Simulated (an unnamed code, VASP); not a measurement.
**ZnF2 in VASP and in the unnamed code**

```xyz
3
Lattice="0.0000 2.5235 2.5235 2.5235 0.0000 2.5235 2.5235 2.5235 0.0000" Properties=species:S:1:pos:R:3 pbc="T T T"
Zn    0.0000    0.0000    0.0000
F     1.2618    1.2618    1.2618
F     3.7853    3.7853    3.7853
```

Alike in both runs: task single point; functional PBE; k mesh 8 × 8 × 8; no spin polarisation.

|  | VASP | unnamed code |
| --- | --- | --- |
| version | VASP 6.6.1 | unnamed code |
| potentials or method | VASP PAW PBE potentials, release 64 (Zn, F), cutoff 600 eV | scalar-relativistic, plane waves, PAW |
| occupations | gaussian, width 0.01 eV | fixed |
| valence electrons in the cell | 26 | 26 |

VASP gave:

```
gap on the k mesh at the Fermi level (eV) : 3.34
least direct gap on the mesh (eV)         : 4.07
pressure (GPa)                            : 2.5
```

Question: What did the unnamed code give for the same quantities?

Answer: gap on the k mesh at the Fermi level (eV): 3.38; least direct gap on the mesh (eV): 4.14; pressure (GPa): 2.2.

How long it took:

|  | VASP | unnamed code |
| --- | --- | --- |
| wall time | not given | 1.6 s |
| run on | 1 core | 1 thread |
| processor | Intel Xeon Platinum 8259CL (Skylake/Cascade Lake) | Intel Xeon at 2.3 GHz |
| launch command | `mpirun -np 1 vasp_std > vasp.out` | `dft run input.yaml --threads 1 --pin off --max-ram 2867MiB --backend cpu --events-out ev --progress --plain --runs-dir out` |

Each time is that of a single run on a host shared with other jobs, which can slow it. A time includes anything else that the run computed. The unnamed code was a development build. These times show the scale of the cost.
